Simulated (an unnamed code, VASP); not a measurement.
Ga2P: VASP beside the unnamed code

```
CELL_PARAMETERS angstrom
4.03629 0.00000 0.00000
-2.01814 3.49553 0.00000
0.00000 0.00000 4.30445
ATOMIC_POSITIONS crystal
Ga 0.66667 0.33333 0.50000
Ga 0.33333 0.66667 0.50000
P 0.00000 0.00000 0.00000
```

Change from the starting cell: species swapped into the EuGa2 type (P6/mmm, No. 191).

Alike in both runs: task relaxation of cell and atoms; functional PBE; k mesh 12 × 12 × 12; occupations gaussian, width 0.1 eV; no spin polarisation.

```csv
,VASP,unnamed code
version,VASP 6.6.1,unnamed code
potentials or method,"VASP PAW PBE potentials, release 64 (Ga_d, P)","scalar-relativistic, plane waves, PAW"
plane-wave cutoff (eV),600,420
valence electrons in the cell,31,31
```

|  | VASP | unnamed code | unnamed code less VASP |
| --- | --- | --- | --- |
| gap on the k mesh at the Fermi level, each at its own relaxed structure (eV) | none | none | - |
| relaxed volume (Å³/atom) | 18.13 | 18.14 | +0.020 |
| relaxed length of the cell vector where the two differ most in proportion (Å) | 4.767 | 4.770 | +0.0030 |

A gap of «none» marks a metal or a gap that the smearing closes.

Run times:

|  | VASP | unnamed code |
| --- | --- | --- |
| wall time | not given | 167 s |
| run on | 1 core | 1 thread |
| processor | Intel Xeon Platinum 8259CL (Skylake/Cascade Lake) | Arm Neoverse V2 |
| launch command | `mpirun -np 1 vasp_std > vasp.out` | `dft run input.yaml --threads 1 --pin off --max-ram 2560MiB --backend cpu --events-out ev --progress --plain --runs-dir out` |

Each run was timed once on a host shared with other jobs, which can slow it. The unnamed code's time covers its whole relaxation, of 17 steps. The unnamed code was a development build.
